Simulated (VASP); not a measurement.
# NaHF2 (R-3m) in VASP: single point with PBEsol

Aim: the single point of NaHF2 with PBEsol.

Program: VASP 6.6.1. These are calculated values, not measurements. Logs are shortened: lines on timing, memory, paths and dates and some standing lists are left out, and cuts for length are marked.

## (1) The cell of the first run

The structure is trigonal, space group R-3m (No. 166). Conventional cell: a = 3.474 Å, b = 3.474 Å, c = 13.750 Å, α = 90.00°, β = 90.00°, γ = 120.00°. Na (site symmetry -3m) has 6 F at 2.32 Å and 6 H at 3.05 Å within 3.1 Å. Within 1.5 Å of H (site symmetry -3m) lie 2 F at 1.13 Å. F (site symmetry 3m) has 1 H at 1.13 Å within 1.5 Å.

## (2) Single point, PBEsol

Input file INCAR:

```
ALGO = Normal
EDIFF = 1E-6
ENCUT = 1130
GGA = PS
GGA_COMPAT = F
ISIF = 2
ISMEAR = 0
LASPH = T
LCHARG = F
LREAL = F
LWAVE = F
NBANDS = 20
NELM = 120
PREC = Accurate
SIGMA = 0.02
```

Input file KPOINTS:

```
k-points
0
Gamma
  9 9 9
```

Input file POSCAR:

```
NaHF2
1.0
    1.7370000000      1.0028574176      4.5833333333
   -1.7370000000      1.0028574176      4.5833333333
    0.0000000000     -2.0057148352      4.5833333333
Na H F
1 1 2
Direct
    0.0000000000      0.0000000000      0.0000000000
    0.5000000000      0.5000000000      0.5000000000
    0.4176000000      0.4176000000      0.4176000000
    0.5824000000      0.5824000000      0.5824000000
```

Potentials or basis: VASP PAW PBE potentials, release 64 (Na_sv, H, F).

Command:

```console
> cat potpaw_PBE.64/Na_sv/POTCAR potpaw_PBE.64/H/POTCAR potpaw_PBE.64/F/POTCAR > POTCAR
> mpirun -np 1 vasp_std > vasp.out
```

OUTCAR:

```text
EDIFF = 1E-6
   ENCUT = 1130
   GGA = PS
   ISIF = 2
   ISMEAR = 0
   LASPH = T
   LREAL = F
   NELM = 120
   PREC = Accurate

 ion  position               nearest neighbor table
   1  0.000  0.000  0.000-
   2  0.500  0.500  0.500-   3 1.13   4 1.13
   3  0.418  0.418  0.418-   2 1.13
   4  0.582  0.582  0.582-   2 1.13

  LATTYP: Found a trigonal (rhomboedric) cell.
 ALAT       =     5.0029827547
 COS(alpha) =     0.7589142057

  Lattice vectors:

 A1 = (   1.7370000000,   1.0028574176,   4.5833333333)
 A2 = (  -1.7370000000,   1.0028574176,   4.5833333333)
 A3 = (   0.0000000000,  -2.0057148352,   4.5833333333)

Analysis of symmetry for initial positions (statically):
=====================================================================
 Subroutine PRICEL returns:
 Original cell was already a primitive cell.

 Routine SETGRP: Setting up the symmetry group for a
 trigonal (rhombohedral) supercell.

 Subroutine GETGRP returns: Found 12 space group operations
 (whereof 12 operations were pure point group operations)
 out of a pool of 12 trial point group operations.

The static configuration has the point symmetry D_3d.

Analysis of symmetry for dynamics (positions and initial velocities):
=====================================================================
 Subroutine PRICEL returns:
 Original cell was already a primitive cell.

 Routine SETGRP: Setting up the symmetry group for a
 trigonal (rhombohedral) supercell.

 Subroutine GETGRP returns: Found 12 space group operations
 (whereof 12 operations were pure point group operations)
 out of a pool of 12 trial point group operations.

The dynamic configuration has the point symmetry D_3d.

 Subroutine INISYM returns: Found 12 space group operations
 (whereof 12 operations are pure point group operations),
 and found     1 'primitive' translations

----------------------------------------------------------------------------------------

                                     Primitive cell

  volume of cell :      47.9040

  direct lattice vectors                    reciprocal lattice vectors
     1.737000000  1.002857418  4.583333333     0.287852619  0.166191787  0.072727273
    -1.737000000  1.002857418  4.583333333    -0.287852619  0.166191787  0.072727273
     0.000000000 -2.005714835  4.583333333     0.000000000 -0.332383575  0.072727273

  length of vectors
     5.002982755  5.002982755  5.002982755     0.340247112  0.340247112  0.340247112

  position of ions in fractional coordinates (direct lattice)
     0.000000000  0.000000000  0.000000000
     0.500000000  0.500000000  0.500000000
     0.417600000  0.417600000  0.417600000
     0.582400000  0.582400000  0.582400000

  ion indices of the primitive-cell ions
   primitive index   ion index
                 1           1
                 2           2
                 3           3
                 4           4

----------------------------------------------------------------------------------------

 KPOINTS: k-points

Automatic generation of k-mesh.
 Grid dimensions read from file:
 generate k-points for:    9    9    9

 Generating k-lattice:

  Cartesian coordinates                     Fractional coordinates (reciprocal lattice)
     0.031983624  0.018465754  0.008080808     0.111111111  0.000000000  0.000000000
    -0.031983624  0.018465754  0.008080808     0.000000000  0.111111111  0.000000000
     0.000000000 -0.036931508  0.008080808     0.000000000  0.000000000  0.111111111

  Length of vectors
     0.037805235  0.037805235  0.037805235

  Shift w.r.t. Gamma in fractional coordinates (k-lattice)
     0.000000000  0.000000000  0.000000000

 Subroutine IBZKPT returns following result:
 ===========================================

 Found     85 irreducible k-points:

 Following reciprocal coordinates:
            Coordinates               Weight
  0.000000  0.000000  0.000000      1.000000
  0.111111 -0.000000  0.000000      6.000000
  0.222222 -0.000000 -0.000000      6.000000
  0.333333  0.000000  0.000000      6.000000
  0.444444 -0.000000 -0.000000      6.000000
  0.111111  0.111111  0.000000      6.000000
[... 16 lines left out ...]
 -0.333333  0.333333  0.000000      6.000000
  0.444444  0.444444 -0.000000      6.000000
 [... further k-points ...]
   k-points           NKPTS =     85   k-points in BZ     NKDIM =     85   number of bands    NBANDS=     20
   number of dos      NEDOS =    301   number of ions     NIONS =      4
   total plane-waves  NPLWV = 175616
   dimension x,y,z NGX =    56 NGY =   56 NGZ =   56
   dimension x,y,z NGXF=   112 NGYF=  112 NGZF=  112
   ions per type =               1   1   2
   NGX,Y,Z   is equivalent  to a cutoff of  18.61, 18.61, 18.61 a.u.
   NGXF,Y,Z  is equivalent  to a cutoff of  37.22, 37.22, 37.22 a.u.
 SYSTEM =  unknown system
   PREC   = accura    normal or accurate (medium, high low for compatibility)
   ISTART =      0    job   : 0-new  1-cont  2-samecut
   ICHARG =      2    charge: 1-file 2-atom 10-const
   ISPIN  =      1    spin polarized calculation?
   LNONCOLLINEAR =      F non collinear calculations
   LSORBIT =      F    spin-orbit coupling
   LASPH  =      T    aspherical Exc in radial PAW
   ENCUT  = 1130.0 eV  83.05 Ry    9.11 a.u.  13.71 13.71 13.71*2*pi/ulx,y,z
   NELM   =    120;   NELMIN=  2; NELMDL= -5     # of ELM steps
   EDIFF  = 0.1E-05   stopping-criterion for ELM
   LREAL  =      F    real-space projection
   EDIFFG = 0.1E-04   stopping-criterion for IOM
   NSW    =      0    number of steps for IOM
   IBRION =     -1    ionic relax: 0-MD 1-quasi-New 2-CG
   NFREE  =      0    steps in history (QN), initial steepest desc. (CG)
   ISIF   =      2    stress and relaxation
   ISYM   =      2    0-nonsym 1-usesym 2-fastsym
   POTIM  = 0.5000    time-step for ionic-motion
   TEBEG  =    0.0;   TEEND  =   0.0 temperature during run
   PSTRESS=    0.0 pullay stress
   NELECT =      24.0000    total number of electrons
   NUPDOWN=      -1.0000    fix difference up-down
   EMIN   =  10.00;   EMAX   =-10.00  energy-range for DOS
   EFERMI =   0.00;   METHOD = LEGACY
   ISMEAR =     0;   SIGMA  =   0.02  broadening in eV -4-tet -1-fermi 0-gaus
   EFERMI_NEDOS =   21; number of points for ismear=-14 and -15
   IALGO  =     38    algorithm
   IMIX   =      4    mixing-type and parameters
     AMIX     =   0.40;   BMIX     =  1.00
     AMIX_MAG =   1.60;   BMIX_MAG =  1.00
  volume/ion in A,a.u.               =      11.98        80.82
  Fermi-wavevector in a.u.,A,eV,Ry     =   1.300233  2.457085 23.002106  1.690607
  Thomas-Fermi vector in A             =   2.431446
   LORBIT       =      0    0 simple, 1 ext, 2 COOP (PROOUT), +10 PAW based schemes
   GGA     = PS    functional components
   LHFCALC =     F    Hartree Fock is set to
   AEXX    =    0.0000 exact exchange contribution
   IVDW    =     0    specifies the selected vdW correction
   LEPSILON=     F    determine dielectric tensor
   LRPA    =     F    only Hartree local field effects (RPA)
 non-spin polarized calculation
 Gauss-broadening in eV      SIGMA  =   0.02
  energy-cutoff  :     1130.00
  volume of cell :       47.90
 maximum number of plane-waves:      4168
   NGX = 27   NGY = 27   NGZ = 27

 number of electron      24.0000001 magnetization

 Free energy of the ion-electron system (eV)
  ---------------------------------------------------
  ext. energy  EPLUGINS =         0.00000000
  ---------------------------------------------------
  free energy    TOTEN  =       -17.72298602 eV

  energy without entropy =      -17.72298602  energy(sigma->0) =      -17.72298602

 E-fermi :  -3.5292     XC(G=0):  -8.1543

 val. band max:       -3.7513794522   @ k =   0.4444   0.4444   0.4444
 cond. band min:       3.1506680168   @ k =   0.0000   0.0000   0.0000
 fundamental gap:      6.9020474690
 Fermi energy:        -3.5292377331

 k-point     1 :       0.0000    0.0000    0.0000
  band No.  band energies     occupation
      1     -50.0272      2.00000
      2     -24.1787      2.00000
      3     -23.0590      2.00000
      4     -22.0920      2.00000
      5     -22.0920      2.00000
      6     -21.8737      2.00000
[... 12 lines left out ...]
     19      17.3226      0.00000
     20      17.3226      0.00000

 k-point     2 :       0.1111   -0.0000    0.0000
  band No.  band energies     occupation
      1     -50.0267      2.00000
      2     -24.1806      2.00000
      3     -23.0369      2.00000
      4     -22.0940      2.00000
      5     -22.0841      2.00000
      6     -21.8969      2.00000
[... 12 lines left out ...]
     19      16.4072      0.00000
     20      17.0458      0.00000

 k-point     3 :       0.2222   -0.0000   -0.0000
  band No.  band energies     occupation
      1     -50.0253      2.00000
      2     -24.1854      2.00000
      3     -22.9761      2.00000
      4     -22.0993      2.00000
      5     -22.0663      2.00000
      6     -21.9581      2.00000
[... 12 lines left out ...]
     19      15.4827      0.00000
     20      16.5776      0.00000

 k-point     4 :       0.3333    0.0000    0.0000
  band No.  band energies     occupation
      1     -50.0238      2.00000
      2     -24.1907      2.00000
      3     -22.8960      2.00000
      4     -22.1052      2.00000
      5     -22.0730      2.00000
      6     -22.0117      2.00000
[... 429 lines left out ...]
 k-point    23 :      -0.3333    0.3333    0.0000
  band No.  band energies     occupation
      1     -50.0221      2.00000
      2     -24.1132      2.00000
      3     -23.0248      2.00000
      4     -22.1302      2.00000
      5     -22.0619      2.00000
      6     -21.9360      2.00000
[... 12 lines left out ...]
     19      15.7317      0.00000
     20      16.6364      0.00000

 k-point    24 :       0.4444    0.4444   -0.0000
  band No.  band energies     occupation
      1     -50.0228      2.00000
      2     -24.0505      2.00000
      3     -23.1604      2.00000
      4     -22.1317      2.00000
      5     -22.1094      2.00000
      6     -21.8219      2.00000
[... 12 lines left out ...]
     19      16.0573      0.00000
     20      16.5053      0.00000

 [... further k-points ...]

------------------------ aborting loop because EDIFF is reached ----------------------------------------

  FORCE on cell =-STRESS in cart. coord.  units (eV):
  Direction    XX          YY          ZZ          XY          YZ          ZX
  --------------------------------------------------------------------------------------
  -------------------------------------------------------------------------------------
  Total       -0.0739686     -0.0739686      0.5918803      0.0000000      0.0000000     -0.0000000
  in kB       -2.4739249     -2.4739249     19.7957868      0.0000000      0.0000000     -0.0000000
  external PRESSURE =       4.9493123 kB  Pullay stress =       0.0000000 kB

 VOLUME and BASIS-vectors are now :
 -----------------------------------------------------------------------------
  energy-cutoff  :     1130.00
  volume of cell :       47.90
      direct lattice vectors                 reciprocal lattice vectors
     1.737000000  1.002857418  4.583333333     0.287852619  0.166191787  0.072727273
    -1.737000000  1.002857418  4.583333333    -0.287852619  0.166191787  0.072727273
     0.000000000 -2.005714835  4.583333333     0.000000000 -0.332383575  0.072727273

 POSITION                                       TOTAL-FORCE (eV/Angst)
 -----------------------------------------------------------------------------------
      0.00000      0.00000      0.00000        -0.000000      0.000000     -0.000000
      0.00000      0.00000      6.87500         0.000000      0.000000     -0.000000
      0.00000      0.00000      5.74200        -0.000000     -0.000000     -0.325568
      0.00000      0.00000      8.00800        -0.000000      0.000000      0.325568
 -----------------------------------------------------------------------------------
    total drift:                               -0.000000     -0.000000     -0.000000

  FREE ENERGIE OF THE ION-ELECTRON SYSTEM (eV)
  ---------------------------------------------------
  free  energy   TOTEN  =       -17.7229860201 eV

  energy  without entropy=      -17.7229860201  energy(sigma->0) =      -17.72298602
```

Wall time 6.1 min (1 thread of AMD EPYC 7R13 (Zen 3), shared host); peak memory 0.53 GiB.

Results:

| Item | Value |
| --- | --- |
| Free energy | -17.7230 eV |
| Pressure | 0.5 GPa |
| Largest force | 0.326 eV/Å |
| Band gap on the k mesh | 6.90 eV (least direct gap 7.06 eV) |

Forces in eV/Å, atoms in the order of the input:
```
Na   0.000  0.000  0.000
H    0.000  0.000  0.000
F    0.000  0.000 -0.326
F    0.000  0.000  0.326
```

Stress tensor (GPa, compression positive):
```
-0.25  0.00  0.00
 0.00 -0.25  0.00
 0.00  0.00  1.98
```

Caveat: the PAW data sets were made with another functional, which shifts forces and pressure a little. Expect the measured gap to be larger: semilocal functionals such as PBEsol lack the derivative discontinuity.
